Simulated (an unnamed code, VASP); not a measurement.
Ga3As3CO: VASP beside the unnamed code

The input INCAR:

```
SYSTEM = Ga3As3CO
PREC     = Accurate       ! precision mode
ENCUT    = 520            ! plane-wave cutoff, eV
EDIFF    = 1E-7           ! SCF threshold, eV
ISMEAR   = 0              ! smearing method
SIGMA    = 0.05           ! smearing width, eV
LREAL    = .False.        ! projectors in reciprocal space
LASPH    = .True.         ! aspherical terms in the spheres
NELM     = 60             ! most SCF steps
ALGO     = Normal         ! electronic algorithm
ISIF     = 2              ! what is computed and relaxed
LWAVE    = .False.        ! write WAVECAR
LCHARG   = .False.        ! write CHGCAR
LDIPOL   = .True.       
IDIPOL   = 3            
DIPOL    = 0.5 0.5 0.320
GGA      = PE             ! functional
IVDW     = 12             ! dispersion correction
NBANDS   = 42             ! bands
```

KPOINTS

```
regular mesh
0
Gamma
  7 5 1
  0 0 0
```

Contents of POSCAR:

```
Ga3As3CO
1.0
    4.0137031111      0.0000000000      0.0000000000
    0.0000000000      5.6762333751      0.0000000000
    0.0000000000      0.0000000000     23.3352699083
Ga As O C
3 3 1 1
Direct
    0.5000000000      0.5000000000      0.1714143447
    0.0000000000      0.0653835255      0.2680035048
    0.5000000000      0.4894639609      0.3228546357
    0.0000000000      0.2500000000      0.1714143447
    0.5000000000      0.8102208698      0.2504948966
    0.0000000000      0.2887573198      0.3593388866
    0.1666666667      0.4554239865      0.4836142866
    0.1666666667      0.4554239865      0.5328959107
```

Input for the unnamed code:

```yaml
crystal:
  lattice:
    - [4.0137031111, 0.0, 0.0]
    - [0.0, 5.6762333751, 0.0]
    - [0.0, 0.0, 23.3352699083]
  atoms:
    - { symbol: Ga, position: [0.5, 0.5, 0.1714143447] }
    - { symbol: As, position: [0.0, 0.25, 0.1714143447] }
    - { symbol: Ga, position: [0.0, 0.0653835255, 0.2680035048] }
    - { symbol: As, position: [0.5, 0.8102208698, 0.2504948966] }
    - { symbol: Ga, position: [0.5, 0.4894639609, 0.3228546357] }
    - { symbol: As, position: [0.0, 0.2887573198, 0.3593388866] }
    - { symbol: O, position: [0.1666666667, 0.4554239865, 0.4836142866] }
    - { symbol: C, position: [0.1666666667, 0.4554239865, 0.5328959107] }
basis:
  ecutwfc: 420
kpoints:
  mp_grid: { grid: [7, 5, 1] }
hamiltonian:
  xc: pbe
  pseudopotentials: { kind: paw, paw: { folder: soft_1 } }
  dispersion: d3bj
scf:
  occupations: { method: gaussian, width: 0.05 }
output:
  forces: true
  eigenvalues: true
efield:
  axis: 3
  dipole_correction: true
  ramp_width: 0.04
```

Alike in both runs: task single point; functional PBE; dispersion D3(BJ); k mesh 7 × 5 × 1; occupations gaussian, width 0.05 eV; no spin polarisation.

|  | VASP | unnamed code |
| --- | --- | --- |
| version | VASP 6.6.1 | unnamed code |
| potentials or method | VASP PAW PBE potentials, release 64 (Ga_d, As, O, C) | scalar-relativistic, plane waves, PAW |
| plane-wave cutoff (eV) | 520 | 420 |
| valence electrons in the cell | 64 | 94 |

VASP gave:

| Property | Result |
| --- | --- |
| gap on the k mesh at the Fermi level (eV) | 0.40 |
| least direct gap on the mesh (eV) | 0.75 |
| rms of the force components (eV/Å) | 0.392 |

Problem. Estimate the unnamed code's values.

Solution. gap on the k mesh at the Fermi level (eV): 0.41; least direct gap on the mesh (eV): 0.75; rms of the force components (eV/Å): 0.560.

VASP's potentials hold 64 valence electrons a cell and the unnamed code's 94, so a difference there can come from the potentials and not from the codes.

Noted on VASP's run: the standard files for N, O and F lose accuracy on very short bonds.

Run times:

|  | VASP | unnamed code |
| --- | --- | --- |
| wall time | not given | 24 s |
| run on | 1 core | 2 threads |
| processor | Intel Xeon 6975P-C (Granite Rapids) | Intel Xeon Platinum 8488C (Sapphire Rapids) |
| launch command | `mpirun -np 1 vasp_std > vasp.out` | `dft run input.yaml --threads 2 --pin off --max-ram 6144MiB --backend cpu --events-out ev --progress --plain --runs-dir out` |

Each run was timed once on a shared host, so it is rough. A time includes anything else that the run computed. The unnamed code was a development build. These times show the scale of the cost.
